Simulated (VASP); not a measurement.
Si: electric field gradients with LDA

The system is Si.

```xyz
2
Lattice="0.0000 2.6612 2.7155 2.6612 0.0000 2.7155 2.6612 2.6612 0.0000" Properties=species:S:1:pos:R:3 pbc="T T T"
Si    2.6612    2.6612    2.7155
Si    3.9917    3.9917    4.0732
```

This cell differs from its parent crystal: equal xx and yy strain of -2 %.

* Program: VASP 6.6.1
* Task: electric field gradients
* Functional: LDA
* Potentials or basis: VASP PAW LDA potentials, release 64 (Si)
* Cutoff: 400 eV
* k mesh: 12 × 12 × 12
* Occupations: fermi-dirac, width 0.08 eV
* Spin: no spin polarisation
* Dipole correction: no
* Further INCAR settings: ALGO = Normal; EDIFF = 1e-08; NBANDS = 11

* Pressure: 2.5 GPa
* Band gap on the k mesh: 0.29 eV (least direct gap 2.47 eV)
* Largest electric field gradient by atom: Si -0.13 V/Å²

Stress tensor (GPa, compression positive):
```
3.17 0.00 0.00
0.00 3.17 0.00
0.00 0.00 1.17
```

Levels at points of the mesh, in eV from the valence-band top:
| k point | band 1 | band 2 | band 3 | band 4 | band 5 | band 6 | band 7 | band 8 |
| --- | --- | --- | --- | --- | --- | --- | --- | --- |
| (0.00, 0.00, 0.00) | -12.29 | -0.15 | 0.00 | 0.00 | 2.47 | 2.47 | 2.54 | 3.62 |
| (0.50, 0.00, 0.00) | -9.84 | -7.23 | -1.38 | -1.18 | 1.51 | 3.16 | 3.31 | 7.53 |
| (0.50, 0.50, 0.00) | -8.08 | -8.08 | -2.90 | -2.90 | 0.59 | 0.59 | 10.30 | 10.30 |
| (0.50, 0.00, 0.50) | -7.95 | -7.95 | -3.06 | -3.06 | 0.42 | 0.42 | 10.18 | 10.18 |

It took 27 s on 1 thread of Intel Xeon 8481C, on a shared host, peak memory 0.16 GiB.

Caveat: the cell differs from its parent crystal (equal xx and yy strain of -2 %); without QUAD_EFG the Cq values of the log hold for a quadrupole moment of 1 mb, not for the nuclei. A k mesh can miss the band edges.
